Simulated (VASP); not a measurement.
# IrCl4 (Cmmm) in VASP: single point with PBE

Aim: the single point of IrCl4 with PBE.

Program: VASP 6.6.1. These are calculated values, not measurements. Logs are shortened: lines on timing, memory, paths and dates and some standing lists are left out, and cuts for length are marked.

### 1 The cell of the first run

The structure is orthorhombic, space group Cmmm (No. 65). The conventional cell has a = 8.414 Å, b = 9.474 Å, c = 3.515 Å, α = 90.00°, β = 90.00°, γ = 90.00°. Ir (site symmetry mmm) has 6 Cl at 2.29 to 2.37 Å within 3.0 Å. Within 3.0 Å of Cl (site symmetry 2mm) lie 1 Ir at 2.29 Å. Within 3.3 Å of Cl (site symmetry m2m) lie 2 Ir at 2.37 Å and 5 Cl at 3.17 to 3.29 Å.

### 2 Single point, PBE, collinear spin

INCAR reads:

```
  ALGO = Normal
  EDIFF = 1E-6
  ENCUT = 520
  GGA = PE
  ISIF = 2
  ISMEAR = 0
  ISPIN = 2
  LASPH = T
  LCHARG = T
  LELF = T
  LMAXMIX = 4
  LORBIT = 11
  LREAL = F
  LVHAR = T
  LWAVE = F
  MAGMOM = 0.31 0.11 0.11 0 0
  NBANDS = 30
  NELM = 150
  PREC = Accurate
  SIGMA = 0.1
```

KPOINTS reads:

```
k-points
0
Gamma
  6 6 10
```

POSCAR reads:

```
IrCl4
1.0
    4.7367912788     -4.2068812646      0.0000000000
    4.7367912788      4.2068812646      0.0000000000
    0.0000000000      0.0000000000      3.5149641604
Ir Cl
1 4
Direct
    0.0000000000      0.0000000000      0.0000000000
    0.2724715094      0.7275284906      0.0000000000
    0.7275284906      0.2724715094      0.0000000000
    0.1673132747      0.1673132747      0.5000000000
    0.8326867253      0.8326867253      0.5000000000
```

Potentials or basis: VASP PAW PBE potentials, release 64 (Ir, Cl).

Started as:

```console
$ cat potpaw_PBE.64/Ir/POTCAR potpaw_PBE.64/Cl/POTCAR > POTCAR
$ mpirun -np 1 vasp_std > vasp.out
```

OUTCAR:

```text
EDIFF = 1E-6
   ENCUT = 520
   GGA = PE
   ISIF = 2
   ISMEAR = 0
   ISPIN = 2
   LASPH = T
   LORBIT = 11
   LREAL = F
   NELM = 150
   PREC = Accurate

 ion  position               nearest neighbor table
   1  0.000  0.000  0.000-   2 2.29   3 2.29   4 2.37   5 2.37   4 2.37   5 2.37
   2  0.272  0.728  0.000-   1 2.29
   3  0.728  0.272  0.000-   1 2.29
   4  0.167  0.167  0.500-   1 2.37   1 2.37
   5  0.833  0.833  0.500-   1 2.37   1 2.37

  LATTYP: Found a base centered orthorhombic cell.
 ALAT       =     8.4137625292
 B/A-ratio  =     1.1259626742
 C/A-ratio  =     0.4177636519

  Lattice vectors:

 A1 = (  -4.7367912788,  -4.2068812646,   0.0000000000)
 A2 = (   4.7367912788,  -4.2068812646,   0.0000000000)
 A3 = (   0.0000000000,   0.0000000000,   3.5149641604)

Analysis of symmetry for initial positions (statically):
=====================================================================
 Subroutine PRICEL returns:
 Original cell was already a primitive cell.

 Routine SETGRP: Setting up the symmetry group for a
 base centered orthorhombic supercell.

 Subroutine GETGRP returns: Found  8 space group operations
 (whereof  8 operations were pure point group operations)
 out of a pool of  8 trial point group operations.

The static configuration has the point symmetry D_2h.

Analysis of symmetry for dynamics (positions and initial velocities):
=====================================================================
 Subroutine PRICEL returns:
 Original cell was already a primitive cell.

 Routine SETGRP: Setting up the symmetry group for a
 base centered orthorhombic supercell.

 Subroutine GETGRP returns: Found  8 space group operations
 (whereof  8 operations were pure point group operations)
 out of a pool of  8 trial point group operations.

The dynamic configuration has the point symmetry D_2h.

Analysis of structural, dynamic, and magnetic symmetry:
=====================================================================
 Subroutine PRICEL returns:
 Original cell was already a primitive cell.

 Routine SETGRP: Setting up the symmetry group for a
 base centered orthorhombic supercell.

 Subroutine GETGRP returns: Found  8 space group operations
 (whereof  8 operations were pure point group operations)
 out of a pool of  8 trial point group operations.

[... 131 lines left out ...]
   GGA     = PE    functional components
   LHFCALC =     F    Hartree Fock is set to
   AEXX    =    0.0000 exact exchange contribution
   IVDW    =     0    specifies the selected vdW correction
   LEPSILON=     F    determine dielectric tensor
   LRPA    =     F    only Hartree local field effects (RPA)
 spin polarized calculation
 Gauss-broadening in eV      SIGMA  =   0.10
  energy-cutoff  :      520.00
  volume of cell :      140.09
 maximum number of plane-waves:      3808
   NGX = 23   NGY = 23   NGZ = 13

 number of electron      36.9999996 magnetization       0.5398421

 Free energy of the ion-electron system (eV)
  ---------------------------------------------------
  ext. energy  EPLUGINS =         0.00000000
  ---------------------------------------------------
  free energy    TOTEN  =       -18.17180134 eV

  energy without entropy =      -18.14202056  energy(sigma->0) =      -18.15691095

 E-fermi :   0.4595     XC(G=0):  -8.0124

 val. band max:        0.4581099414   @ k =  -0.3333   0.1667   0.1000
 cond. band min:       0.4599360262   @ k =   0.5000   0.0000   0.1000
 fundamental gap:      0.0018260847
 Fermi energy:         0.4594571632

 spin component 1

 k-point     1 :       0.0000    0.0000    0.0000
  band No.  band energies     occupation
      1     -15.6428      1.00000
      2     -14.7190      1.00000
      3     -13.9012      1.00000
      4     -13.6600      1.00000
      5      -5.7189      1.00000
      6      -5.4132      1.00000
[... 781 lines left out ...]
     29      10.7834      0.00000
     30      11.5987      0.00000

 [... further k-points ...]

 spin component 2

 k-point     1 :       0.0000    0.0000    0.0000
  band No.  band energies     occupation
      1     -15.6261      1.00000
      2     -14.7084      1.00000
      3     -13.8120      1.00000
      4     -13.5617      1.00000
      5      -5.6980      1.00000
      6      -5.3528      1.00000
[... 781 lines left out ...]
     29      10.8142      0.00000
     30      11.6385      0.00000

 [... further k-points ...]

------------------------ aborting loop because EDIFF is reached ----------------------------------------

  FORCE on cell =-STRESS in cart. coord.  units (eV):
  Direction    XX          YY          ZZ          XY          YZ          ZX
  --------------------------------------------------------------------------------------
  -------------------------------------------------------------------------------------
  Total        0.0272550      0.0362393      0.0028407     -0.0000000      0.0000000      0.0000000
  in kB        0.3117177      0.4144723      0.0324897     -0.0000000      0.0000000      0.0000000
  external PRESSURE =       0.2528932 kB  Pullay stress =       0.0000000 kB

 VOLUME and BASIS-vectors are now :
 -----------------------------------------------------------------------------
  energy-cutoff  :      520.00
  volume of cell :      140.09
      direct lattice vectors                 reciprocal lattice vectors
     4.736791279 -4.206881265  0.000000000     0.105556688 -0.118852891  0.000000000
     4.736791279  4.206881265  0.000000000     0.105556688  0.118852891  0.000000000
     0.000000000  0.000000000  3.514964160     0.000000000  0.000000000  0.284497922

 POSITION                                       TOTAL-FORCE (eV/Angst)
 -----------------------------------------------------------------------------------
      0.00000      0.00000      0.00000         0.000000      0.000000     -0.000000
      4.73679      1.91437      0.00000         0.000000     -0.020701     -0.000000
      4.73679     -1.91437      0.00000         0.000000      0.020701      0.000000
      1.58506      0.00000      1.75748         0.020239      0.000000     -0.000000
      7.88853      0.00000      1.75748        -0.020239      0.000000     -0.000000
 -----------------------------------------------------------------------------------
    total drift:                                0.000000     -0.000000      0.000000

  FREE ENERGIE OF THE ION-ELECTRON SYSTEM (eV)
  ---------------------------------------------------
  free  energy   TOTEN  =       -18.1718013376 eV

  energy  without entropy=      -18.1420205620  energy(sigma->0) =      -18.15691095

 total charge

# of ion       s       p       d       tot
------------------------------------------
    1        0.582   0.670   6.891   8.143
    2        1.610   3.445   0.000   5.055
    3        1.610   3.445   0.000   5.055
    4        1.608   3.447   0.000   5.055
    5        1.608   3.447   0.000   5.055
--------------------------------------------------
tot          7.017  14.454   6.891  28.362

 magnetization (x)

# of ion       s       p       d       tot
------------------------------------------
    1        0.003   0.001   0.282   0.286
    2        0.002   0.079   0.000   0.081
    3        0.002   0.079   0.000   0.081
    4        0.000   0.009   0.000   0.009
    5        0.000   0.009   0.000   0.009
--------------------------------------------------
tot          0.007   0.178   0.282   0.467
```

OSZICAR:

```text
N       E                     dE             d eps       ncg     rms          rms(c)
DAV:   1     0.292949668308E+03    0.29295E+03   -0.15370E+04  9360   0.104E+03
DAV:   2     0.866450897030E+01   -0.28429E+03   -0.26641E+03 10520   0.240E+02
DAV:   3    -0.200109637665E+02   -0.28675E+02   -0.28266E+02 12140   0.851E+01
DAV:   4    -0.205744360709E+02   -0.56347E+00   -0.56149E+00 12112   0.146E+01
DAV:   5    -0.205894230429E+02   -0.14987E-01   -0.14982E-01 12304   0.230E+00    0.213E+01
DAV:   6    -0.188401496907E+02    0.17493E+01   -0.87223E+00 13448   0.271E+01    0.152E+01
DAV:   7    -0.182187625549E+02    0.62139E+00   -0.21360E+00 12904   0.179E+01    0.685E+00
DAV:   8    -0.181691004492E+02    0.49662E-01   -0.25615E-01 12408   0.370E+00    0.199E+00
DAV:   9    -0.181721203513E+02   -0.30199E-02   -0.21483E-02 11802   0.799E-01    0.808E-01
DAV:  10    -0.181717888629E+02    0.33149E-03   -0.25245E-03 12526   0.317E-01    0.460E-01
DAV:  11    -0.181716682151E+02    0.12065E-03   -0.18816E-03 12236   0.221E-01    0.128E-01
DAV:  12    -0.181717785380E+02   -0.11032E-03   -0.42642E-04 12648   0.117E-01    0.820E-02
DAV:  13    -0.181717849675E+02   -0.64294E-05   -0.56289E-05 11968   0.533E-02    0.399E-02
DAV:  14    -0.181717984405E+02   -0.13473E-04   -0.19506E-05 12888   0.255E-02    0.210E-02
DAV:  15    -0.181718006240E+02   -0.21835E-05   -0.37944E-06 11418   0.164E-02    0.712E-03
DAV:  16    -0.181718013376E+02   -0.71358E-06   -0.82029E-07  9074   0.504E-03
   1 F= -.18171801E+02 E0= -.18156911E+02  d E =-.297808E-01  mag=     0.5397
```

Run time: 14 min. Hardware: 1 thread of Oxide Virtual Turin-like, shared host; peak memory 0.57 GiB.

What came out:

| Property | Result |
| --- | --- |
| Free energy | -18.1718 eV |
| Pressure | 0.0 GPa |
| Largest force | 0.021 eV/Å |
| Net moment | 0.54 μB per cell |
| Site moments | Ir +0.29; Cl +0.08, +0.01 (each value once) μB |
| Valence electrons inside the program's atomic spheres | Ir 8.14; Cl 5.05 |

Forces in eV/Å, atoms in the order of the input:
```
Ir   0.000  0.000  0.000
Cl   0.000 -0.021  0.000
Cl   0.000  0.021  0.000
Cl   0.020  0.000  0.000
Cl  -0.020  0.000  0.000
```

Caveat: a moment this small can come from the mesh or the smearing; spin-orbit coupling is left out, which moves the levels of the heavy elements; this functional lacks dispersion, which binds layers or chains, so the pressure and a relaxed spacing across them are unreliable.
